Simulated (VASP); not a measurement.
# Ir (Pmma) in VASP: settings compared

The runs below take Ir through single point, with LDA, PBEsol, BLYP.

Program: VASP 6.6.1. These are calculated values, not measurements. Logs are shortened: lines on timing, memory, paths and dates and some standing lists are left out, and cuts for length are marked.

## 1. The cell of the first run

The structure is orthorhombic, space group Pmma (No. 51). Conventional cell: a = 12.238 Å, b = 2.233 Å, c = 7.193 Å, α = 90.00°, β = 90.00°, γ = 90.00°. Within 3.0 Å of Ir (site symmetry mm2) lie 2 Ir at 2.23 Å.

## 2. Single point, LDA

The input, INCAR:

```
SYSTEM = Ir
  PREC = Accurate
  ENCUT = 520
  EDIFF = 1E-6
  ISMEAR = 1
  SIGMA = 0.1
  LREAL = .False.
  LASPH = .True.
  NELM = 60
  ALGO = Normal
  ISIF = 2
  LWAVE = .False.
  LCHARG = .False.
  NBANDS = 16
```

The input, KPOINTS:

```
regular mesh
0
Gamma
  3 14 4
  0 0 0
```

The input, POSCAR:

```
Ir
1.0
   12.2384552500      0.0000000000      0.0000000000
    0.0000000000      2.2334312600      0.0000000000
    0.0000000000      0.0000000000      7.1930008000
Ir
2
Direct
    0.2499999998      0.0000000000      0.1639883997
    0.7500000002      0.0000000000      0.8360116003
```

Potentials or basis: VASP PAW LDA potentials, release 64 (Ir).

The run is started by

```bash
> cat potpaw_LDA.64/Ir/POTCAR > POTCAR
> mpirun -np 1 vasp_std > vasp.out
```

OUTCAR:

```text
SYSTEM = Ir
   PREC = Accurate
   ENCUT = 520
   EDIFF = 1E-6
   ISMEAR = 1
   LREAL = .False.
   LASPH = .True.
   NELM = 60
   ISIF = 2

 ion  position               nearest neighbor table
   1  0.250  0.000  0.164-
   2  0.750  0.000  0.836-

  LATTYP: Found a simple orthorhombic cell.
 ALAT       =     2.2334312600
 B/A-ratio  =     3.2206054105
 C/A-ratio  =     5.4796650648

  Lattice vectors:

 A1 = (   0.0000000000,   2.2334312600,   0.0000000000)
 A2 = (   0.0000000000,   0.0000000000,   7.1930008000)
 A3 = (  12.2384552500,   0.0000000000,   0.0000000000)

Analysis of symmetry for initial positions (statically):
=====================================================================
 Subroutine PRICEL returns:
 Original cell was already a primitive cell.

 Routine SETGRP: Setting up the symmetry group for a
 simple orthorhombic supercell.

 Subroutine GETGRP returns: Found  8 space group operations
 (whereof  4 operations were pure point group operations)
 out of a pool of  8 trial point group operations.

The static configuration has the point symmetry C_2h.
 The point group associated with its full space group is D_2h.

Analysis of symmetry for dynamics (positions and initial velocities):
=====================================================================
 Subroutine PRICEL returns:
 Original cell was already a primitive cell.

 Routine SETGRP: Setting up the symmetry group for a
 simple orthorhombic supercell.

 Subroutine GETGRP returns: Found  8 space group operations
 (whereof  4 operations were pure point group operations)
 out of a pool of  8 trial point group operations.

The dynamic configuration has the point symmetry C_2h.
 The point group associated with its full space group is D_2h.

 Subroutine INISYM returns: Found  8 space group operations
 (whereof  4 operations are pure point group operations),
 and found     1 'primitive' translations

----------------------------------------------------------------------------------------

                                     Primitive cell

  volume of cell :     196.6117

  direct lattice vectors                    reciprocal lattice vectors
    12.238455250  0.000000000  0.000000000     0.081709659  0.000000000  0.000000000
     0.000000000  2.233431260  0.000000000     0.000000000  0.447741562  0.000000000
     0.000000000  0.000000000  7.193000800     0.000000000  0.000000000  0.139024036

  length of vectors
[... 82 lines left out ...]
   EDIFF  = 0.1E-05   stopping-criterion for ELM
   LREAL  =      F    real-space projection
   EDIFFG = 0.1E-04   stopping-criterion for IOM
   NSW    =      0    number of steps for IOM
   IBRION =     -1    ionic relax: 0-MD 1-quasi-New 2-CG
   NFREE  =      0    steps in history (QN), initial steepest desc. (CG)
   ISIF   =      2    stress and relaxation
   ISYM   =      2    0-nonsym 1-usesym 2-fastsym
   POTIM  = 0.5000    time-step for ionic-motion
   TEBEG  =    0.0;   TEEND  =   0.0 temperature during run
   PSTRESS=    0.0 pullay stress
   NELECT =      18.0000    total number of electrons
   NUPDOWN=      -1.0000    fix difference up-down
   EMIN   =  10.00;   EMAX   =-10.00  energy-range for DOS
   EFERMI =   0.00;   METHOD = LEGACY
   ISMEAR =     1;   SIGMA  =   0.10  broadening in eV -4-tet -1-fermi 0-gaus
   EFERMI_NEDOS =   21; number of points for ismear=-14 and -15
   IALGO  =     38    algorithm
   IMIX   =      4    mixing-type and parameters
     AMIX     =   0.40;   BMIX     =  1.00
     AMIX_MAG =   1.60;   BMIX_MAG =  1.00
  volume/ion in A,a.u.               =      98.31       663.40
  Fermi-wavevector in a.u.,A,eV,Ry     =   0.737841  1.394317  7.407131  0.544409
  Thomas-Fermi vector in A             =   1.831619
   LORBIT       =      0    0 simple, 1 ext, 2 COOP (PROOUT), +10 PAW based schemes
   GGA     = CA    functional components
   LHFCALC =     F    Hartree Fock is set to
   AEXX    =    0.0000 exact exchange contribution
   IVDW    =     0    specifies the selected vdW correction
   LEPSILON=     F    determine dielectric tensor
   LRPA    =     F    only Hartree local field effects (RPA)
 non-spin polarized calculation
 Methfessel and Paxton  Order N= 1 SIGMA  =   0.10
  energy-cutoff  :      520.00
  volume of cell :      196.61
 maximum number of plane-waves:      5340
 NGX is ok and might be reduce to    96

 number of electron      18.0000000 magnetization

 Free energy of the ion-electron system (eV)
  ---------------------------------------------------
  ext. energy  EPLUGINS =         0.00000000
  ---------------------------------------------------
  free energy    TOTEN  =       -11.20681300 eV

  energy without entropy =      -11.18413570  energy(sigma->0) =      -11.19925390

 E-fermi :  -3.8342     XC(G=0):  -4.3679

 val. band max:       -3.8375000313   @ k =   0.3333   0.4286   0.5000
 cond. band min:      -3.7435293117   @ k =   0.0000   0.3571   0.0000
 fundamental gap:      0.0939707196
 Fermi energy:        -3.8341677328

 k-point     1 :       0.0000    0.0000    0.0000
  band No.  band energies     occupation
      1     -11.3768      2.00000
      2     -11.3764      2.00000
      3      -6.0623      2.00000
      4      -6.0034      2.00000
      5      -5.4637      2.00000
      6      -5.4599      2.00000
[... 433 lines left out ...]
      3      -5.3567      2.00000
      4      -5.3541      2.00000
      5      -5.3519      2.00000
      6      -5.3497      2.00000
[... 8 lines left out ...]
     15       1.7318      0.00000
     16       2.0462      0.00000

 [... further k-points ...]

------------------------ aborting loop because EDIFF is reached ----------------------------------------

  FORCE on cell =-STRESS in cart. coord.  units (eV):
  Direction    XX          YY          ZZ          XY          YZ          ZX
  --------------------------------------------------------------------------------------
  -------------------------------------------------------------------------------------
  Total       -0.0573143      1.9419797     -0.0314274      0.0000000      0.0000000     -0.0000000
  in kB       -0.4670510     15.8250818     -0.2561001      0.0000000      0.0000000     -0.0000000
  external PRESSURE =       5.0339769 kB  Pullay stress =       0.0000000 kB

 VOLUME and BASIS-vectors are now :
 -----------------------------------------------------------------------------
  energy-cutoff  :      520.00
  volume of cell :      196.61
      direct lattice vectors                 reciprocal lattice vectors
    12.238455250  0.000000000  0.000000000     0.081709659  0.000000000  0.000000000
     0.000000000  2.233431260  0.000000000     0.000000000  0.447741562  0.000000000
     0.000000000  0.000000000  7.193000800     0.000000000  0.000000000  0.139024036

 POSITION                                       TOTAL-FORCE (eV/Angst)
 -----------------------------------------------------------------------------------
      3.05961      0.00000      1.17957         0.000000      0.000000     -0.002324
      9.17884      0.00000      6.01343         0.000000      0.000000      0.002324
 -----------------------------------------------------------------------------------
    total drift:                               -0.000000      0.000000     -0.000000

  FREE ENERGIE OF THE ION-ELECTRON SYSTEM (eV)
  ---------------------------------------------------
  free  energy   TOTEN  =       -11.2068129967 eV

  energy  without entropy=      -11.1841356973  energy(sigma->0) =      -11.19925390
```

stdout:

```text
POSCAR found type information on POSCAR Ir
 POSCAR found :  1 types and       2 ions
 scaLAPACK will be used
 LDA part: xc-table for (Slater(with rela. corr.)+CA(PZ))
 , standard interpolation
 POSCAR, INCAR and KPOINTS ok, starting setup
 FFT: planning ... GRIDC
 FFT: planning ... GRID_SOFT
 FFT: planning ... GRID
 WAVECAR not read
 entering main loop
```

Wall time 2.2 min (1 thread of AMD EPYC 7R13 (Zen 3), shared host); peak memory 0.27 GiB.

Results:

```
Free energy            : -11.2068 eV
Pressure               : 0.5 GPa
Band gap on the k mesh : zero (bands 9 and 10 overlap by 3.47 eV)
```

Forces in eV/Å, atoms in the order of the input:
```
Ir   0.000  0.000 -0.002
Ir   0.000  0.000  0.002
```

Caveat: spin-orbit coupling is left out, which moves the levels of the heavy elements.

[end of part 1 of 2]

The gap in the log of VASP goes by the Fermi energy; the results here count the filled bands.